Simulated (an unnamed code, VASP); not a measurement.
# One calculation of Ca4AlO, two programs

The input INCAR:

```
  PREC = Accurate
  ENCUT = 600
  EDIFF = 1E-6
  ISMEAR = 0
  SIGMA = 0.1
  LREAL = False
  LASPH = True
  NELM = 60
  ALGO = Normal
  ISIF = 3
  LWAVE = False
  LCHARG = False
  GGA = PE
  IBRION = 2
  NSW = 90
  EDIFFG = -0.04
```

KPOINTS

```
regular mesh
0
Gamma
  4 4 4
```

File POSCAR:

```
Ca4AlO
1.0
    0.0000000000      3.9668003000      3.9668003000
    3.9668003000      0.0000000000      3.9668003000
    3.9668003000      3.9668003000      0.0000000000
Ca Al O
4 1 1
Direct
    0.6338570700      0.6338570700      0.6338570700
    0.6338570700      0.6338570700      0.0984287800
    0.6338570700      0.0984287800      0.6338570700
    0.0984287800      0.6338570700      0.6338570700
    0.0000000000      0.0000000000      0.0000000000
    0.2500000000      0.2500000000      0.2500000000
```

Input for the unnamed code:

```yaml
crystal:
  lattice:
    - [0.0, 3.9668003, 3.9668003]
    - [3.9668003, 0.0, 3.9668003]
    - [3.9668003, 3.9668003, 0.0]
  atoms:
    - { symbol: Ca, position: [0.63385707, 0.63385707, 0.63385707] }
    - { symbol: Ca, position: [0.63385707, 0.63385707, 0.09842878] }
    - { symbol: Ca, position: [0.63385707, 0.09842878, 0.63385707] }
    - { symbol: Ca, position: [0.09842878, 0.63385707, 0.63385707] }
    - { symbol: Al, position: [0.0, 0.0, 0.0] }
    - { symbol: O, position: [0.25, 0.25, 0.25] }
basis:
  ecutwfc: 420
kpoints:
  mp_grid: { grid: [4, 4, 4] }
hamiltonian:
  xc: pbe
scf:
  occupations: { method: gaussian, width: 0.1 }
  lower_state_search: "off"
output:
  forces: true
  stress: true
  eigenvalues: true
relax:
  adjacent_minimum: "off"
  f_tol: 0.04
  max_steps: 70
  cell: { stress_tol: 0.4 }
```

Alike in both runs: task relaxation of cell and atoms; functional PBE; k mesh 4 × 4 × 4; occupations gaussian, width 0.1 eV; no spin polarisation.

|  | VASP | unnamed code |
| --- | --- | --- |
| version | VASP 6.6.1 | unnamed code |
| potentials or method | VASP PAW PBE potentials, release 64 (Ca_sv, Al, O), cutoff 600 eV | scalar-relativistic, plane waves, PAW |
| valence electrons in the cell | 49 | 49 |

The unnamed code gave:

| Property | Result |
| --- | --- |
| gap on the k mesh at the Fermi level, each at its own relaxed structure (eV) | none |
| relaxed volume (Å³/atom) | 30.48 |
| relaxed cell length with the largest relative difference (Å) | 6.372 |

Question: What did VASP give for the same quantities?

Answer: gap on the k mesh at the Fermi level, each at its own relaxed structure (eV): none; relaxed volume (Å³/atom): 30.92; relaxed cell length with the largest relative difference (Å): 6.402.

A gap of «none» marks a metal or a gap that the smearing closes.

Noted on VASP's run: the volume moved by over 15 %.

Run times:

- unnamed code: 52 s of wall time on 1 thread of an Intel Xeon at 2.5 GHz (Skylake/Cascade Lake), started by `dft run input.yaml --threads 1 --pin off --max-ram 2560MiB --backend cpu --events-out ev --progress --plain --runs-dir out`.

Each run was timed once on a host shared with other jobs, which can slow it. The unnamed code's time covers its whole relaxation, of 7 steps. The unnamed code was a development build.
